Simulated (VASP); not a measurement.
CrB2: electric field gradients with LDA

The system is CrB2.

```xyz
3
Lattice="2.9461 0.0000 0.0000 -1.4731 2.5514 0.0000 0.0000 0.0000 2.8630" Properties=species:S:1:pos:R:3 pbc="T T T"
Cr    0.0000    0.0000    0.0000
B     0.0000    1.7009    1.4315
B     1.4731    0.8505    1.4315
```

* Program: VASP 6.6.1
* Task: electric field gradients
* Functional: LDA
* Potentials or basis: VASP PAW LDA potentials, release 64 (Cr_pv, B)
* Cutoff: 520 eV
* k mesh: 18 × 18 × 14
* Occupations: fermi-dirac, width 0.15 eV
* Spin: no spin polarisation
* Dipole correction: no
* Further INCAR settings: ALGO = Normal; EDIFF = 1e-08; NBANDS = 16

The pressure is 0.5 GPa. The band gap on the k mesh is zero (bands 9 and 10 overlap by 1.97 eV) and the largest electric field gradient by atom is Cr +14.9; B +6.1 V/Å².

Stress tensor (GPa, compression positive):
```
0.61 0.00 0.00
0.00 0.61 0.00
0.00 0.00 0.36
```

Levels at points of the mesh, in eV from the Fermi level:
| k point | band 7 | band 8 | band 9 | band 10 | band 11 | band 12 |
| --- | --- | --- | --- | --- | --- | --- |
| (0.00, 0.00, 0.00) | -3.78 | -2.24 | -0.33 | -0.33 | 2.70 | 2.70 |
| (0.50, 0.00, 0.00) | -4.08 | -4.04 | -0.71 | 0.14 | 0.72 | 3.84 |
| (0.00, 0.00, 0.50) | -2.59 | -1.62 | -1.62 | -1.45 | -1.45 | 0.41 |
| (0.50, 0.00, 0.50) | -5.57 | -4.96 | 0.39 | 0.55 | 2.95 | 3.10 |

Electric field gradients, principal values (V/Å²):
```tsv
atom	least	middle	greatest (by size)
1 Cr	-7.458	-7.463	14.921
2 B	-3.042	-3.042	6.084
3 B	-3.042	-3.042	6.084
```

Run time: 33 s on 1 thread of Intel(R) Xeon(R) 6975P-C (Granite Rapids), on a shared host, peak memory 0.2 GiB.

Caveat: without QUAD_EFG the Cq values of the log hold for a quadrupole moment of 1 mb, not for the nuclei; the run has no spin polarisation. Spin polarisation is off, so any magnetic state and its effect on volume and gap are missing.
